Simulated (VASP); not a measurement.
# Zn in VASP: relaxation of the atoms with PBEsol

Aim: the relaxation of the atoms of Zn with PBEsol.

All numbers are computed with VASP 6.6.1; they aren't measurements. Logs are shortened: lines on timing, memory, paths and dates and some standing lists are left out, and cuts for length are marked.

### Step 1. The cell of the first run

The cell holds a slab with vacuum, 2 atoms: a = 2.590 Å, b = 4.916 Å, c = 16.748 Å, α = 90.00°, β = 90.00°, γ = 90.00°.

### Step 2. Relaxation of the atoms, PBEsol

INCAR

```
SYSTEM = Zn
ALGO = Normal ; DIPOL = 0.5 0.5 0.500
EDIFF = 1E-6 ; EDIFFG = -0.01
ENCUT = 520 ; GGA = PS
IBRION = 2 ; IDIPOL = 3
ISIF = 2 ; ISMEAR = -1
KPAR = 4 ; LASPH = .TRUE.
LCHARG = .FALSE. ; LDIPOL = .TRUE.
LREAL = .FALSE. ; LWAVE = .FALSE.
NELM = 80 ; NSW = 60
PREC = Accurate ; SIGMA = 0.05
```

KPOINTS

```
k-points
0
G
  16 8 1
  0 0 0
```

POSCAR

```
Zn
1.0
    2.5897394499      0.0000000000      0.0000000000
    0.0000000000      4.9158390205      0.0000000000
    0.0000000000      0.0000000000     16.7476000000
Zn
2
Direct
    0.7500000000      0.7500000000      0.4776805817
    0.2500000000      0.2500000000      0.5223194183
```

Potentials or basis: VASP PAW PBE potentials, release 64 (Zn).

Command:

```sh
$ cat potpaw_PBE.64/Zn/POTCAR > POTCAR
$ mpirun -np 4 vasp_std > vasp.out
```

OUTCAR:

```text
SYSTEM = Zn
   EDIFF = 1E-6
   EDIFFG = -0.01
   ENCUT = 520
   GGA = PS
   IBRION = 2
   ISIF = 2
   ISMEAR = -1
   LASPH = .TRUE.
   LREAL = .FALSE.
   NELM = 80
   NSW = 60
   PREC = Accurate

 ion  position               nearest neighbor table
   1  0.750  0.750  0.478-   2 2.88   2 2.88   2 2.88   2 2.88
   2  0.250  0.250  0.522-   1 2.88   1 2.88   1 2.88   1 2.88

  LATTYP: Found a simple orthorhombic cell.
 ALAT       =     2.5897394499
 B/A-ratio  =     1.8981982997
 C/A-ratio  =     6.4669053872

  Lattice vectors:

 A1 = (   2.5897394499,   0.0000000000,   0.0000000000)
 A2 = (   0.0000000000,   4.9158390205,   0.0000000000)
 A3 = (   0.0000000000,   0.0000000000,  16.7476000000)

Analysis of symmetry for initial positions (statically):
=====================================================================
 Subroutine PRICEL returns:
 Original cell was already a primitive cell.

 Routine SETGRP: Setting up the symmetry group for a
 simple orthorhombic supercell.

 Subroutine GETGRP returns: Found  8 space group operations
 (whereof  2 operations were pure point group operations)
 out of a pool of  8 trial point group operations.

The static configuration has the point symmetry S_2 .
 The point group associated with its full space group is D_2h.

Analysis of symmetry for dynamics (positions and initial velocities):
=====================================================================
 Subroutine PRICEL returns:
 Original cell was already a primitive cell.

 Routine SETGRP: Setting up the symmetry group for a
 simple orthorhombic supercell.

 Subroutine GETGRP returns: Found  8 space group operations
 (whereof  2 operations were pure point group operations)
 out of a pool of  8 trial point group operations.

The dynamic configuration has the point symmetry S_2 .
 The point group associated with its full space group is D_2h.

 Subroutine INISYM returns: Found  8 space group operations
 (whereof  2 operations are pure point group operations),
 and found     1 'primitive' translations

----------------------------------------------------------------------------------------

                                     Primitive cell

  volume of cell :     213.2094
[... 115 lines left out ...]
   LHFCALC =     F    Hartree Fock is set to
   AEXX    =    0.0000 exact exchange contribution
   IVDW    =     0    specifies the selected vdW correction
   LEPSILON=     F    determine dielectric tensor
   LRPA    =     F    only Hartree local field effects (RPA)
 conjugate gradient relaxation of ions
 non-spin polarized calculation
  energy-cutoff  :      520.00
  volume of cell :      213.21
 maximum number of plane-waves:      5784
 NGX is ok and might be reduce to    20

--------------------------------------- Ionic step        1  -------------------------------------------

 number of electron      23.9999976 magnetization

 Free energy of the ion-electron system (eV)
  ---------------------------------------------------
  ext. energy  EPLUGINS =         0.00000000
  ---------------------------------------------------
  free energy    TOTEN  =        -1.85433336 eV

  energy without entropy =       -1.84400615  energy(sigma->0) =       -1.84916975

------------------------ aborting loop because EDIFF is reached ----------------------------------------

  FORCE on cell =-STRESS in cart. coord.  units (eV):
  Direction    XX          YY          ZZ          XY          YZ          ZX
  --------------------------------------------------------------------------------------
  -------------------------------------------------------------------------------------
  Total       -2.5817977     -2.7853025     -0.3066179      0.0000000      0.0000000      0.0000000
  in kB      -19.4011058    -20.9303574     -2.3041028      0.0000000      0.0000000      0.0000000
  external PRESSURE =     -14.2118553 kB  Pullay stress =       0.0000000 kB
[... 125 lines left out ...]
  FREE ENERGIE OF THE ION-ELECTRON SYSTEM (eV)
  ---------------------------------------------------
  free  energy   TOTEN  =        -1.9698164658 eV

  energy  without entropy=       -1.9643363246  energy(sigma->0) =       -1.96707640

 dipolmoment           0.000000      0.000000      0.000000 electrons x Angstroem

--------------------------------------- Ionic step        5  -------------------------------------------

 number of electron      24.0000001 magnetization

------------------------ aborting loop because EDIFF is reached ----------------------------------------
[... 31 lines left out ...]
--------------------------------------- Ionic step        6  -------------------------------------------

 number of electron      24.0000006 magnetization

 dipolmoment           0.000000      0.000000     -0.000000 electrons x Angstroem

 Free energy of the ion-electron system (eV)
  ---------------------------------------------------
  ext. energy  EPLUGINS =         0.00000000
  ---------------------------------------------------
  free energy    TOTEN  =        -1.99320440 eV

  energy without entropy =       -1.98779959  energy(sigma->0) =       -1.99050200

 E-fermi :  -2.9807     XC(G=0):  -2.6803

 val. band max:       -3.1482311151   @ k =   0.0625   0.0000   0.0000
 cond. band min:      -2.9576423321   @ k =   0.1250   0.0000   0.0000
 fundamental gap:      0.1905887831
 Fermi energy:        -2.9807104630

 k-point     1 :       0.0000    0.0000    0.0000
  band No.  band energies     occupation
      1     -11.2843      2.00000
      2     -10.9551      2.00000
      3     -10.4504      2.00000
      4     -10.4383      2.00000
      5     -10.1017      2.00000
      6      -9.9892      2.00000
[... 433 lines left out ...]
      3     -10.3530      2.00000
      4     -10.3101      2.00000
      5     -10.1475      2.00000
      6     -10.1435      2.00000
[... 8 lines left out ...]
     15       2.1920      0.00000
     16       2.3167      0.00000

 [... further k-points ...]

------------------------ aborting loop because EDIFF is reached ----------------------------------------

 vacuum level on the upper side and lower side of the slab       (xc-potential included)        -0.005        -0.005

  FORCE on cell =-STRESS in cart. coord.  units (eV):
  Direction    XX          YY          ZZ          XY          YZ          ZX
  --------------------------------------------------------------------------------------
  -------------------------------------------------------------------------------------
  Total       -2.6133588     -3.3549003     -0.0015632      0.0000000      0.0000000      0.0000000
  in kB      -19.6382740    -25.2106412     -0.0117470      0.0000000      0.0000000      0.0000000
  external PRESSURE =     -14.9535540 kB  Pullay stress =       0.0000000 kB
[... 17 lines left out ...]
  FREE ENERGIE OF THE ION-ELECTRON SYSTEM (eV)
  ---------------------------------------------------
  free  energy   TOTEN  =        -1.9932044013 eV

  energy  without entropy=       -1.9877995912  energy(sigma->0) =       -1.99050200

 reached required accuracy - stopping structural energy minimisation

 vacuum level on the upper side and lower side of the slab         1.032         1.032
```

It took 3.5 min on 4 MPI ranks of Oxide Virtual Turin-like, shared host; peak memory 0.37 GiB.

What came out:

```yaml
Free_energy: -1.9932 eV
Energy_gained_by_relaxing: 69.4 meV/atom
Ionic_steps: 6
Band_gap_on_the_k_mesh: zero (bands 12 and 13 overlap by 2.62 eV)
```

Forces on the atoms (eV/Å):
```
Zn   0.000  0.000  0.002
Zn   0.000  0.000 -0.002
```

Step by step:
| step | energy change (eV) | largest force (eV/Å) | pressure (GPa) |
| --- | --- | --- | --- |
| 1 | 0.0000 | 0.4066 | -1.42 |
| 2 | -0.0157 | 0.3938 | -1.44 |
| 3 | -0.0584 | 0.3311 | -1.46 |
| 4 | -0.1155 | 0.1426 | -1.52 |
| 5 | -0.1356 | 0.0482 | -1.50 |
| 6 | -0.1389 | 0.0024 | -1.50 |

Final structure:
```xyz
2
Lattice="2.5897 0.0000 0.0000 0.0000 4.9158 0.0000 0.0000 0.0000 16.7476" Properties=species:S:1:pos:R:3 pbc="T T T"
Zn    1.9423    3.6869    8.3720
Zn    0.6474    1.2290    8.3756
```

Caveat: the PAW data sets were made with another functional, which shifts forces and pressure a little.

The gap in the log of VASP goes by the Fermi energy; the results here count the filled bands.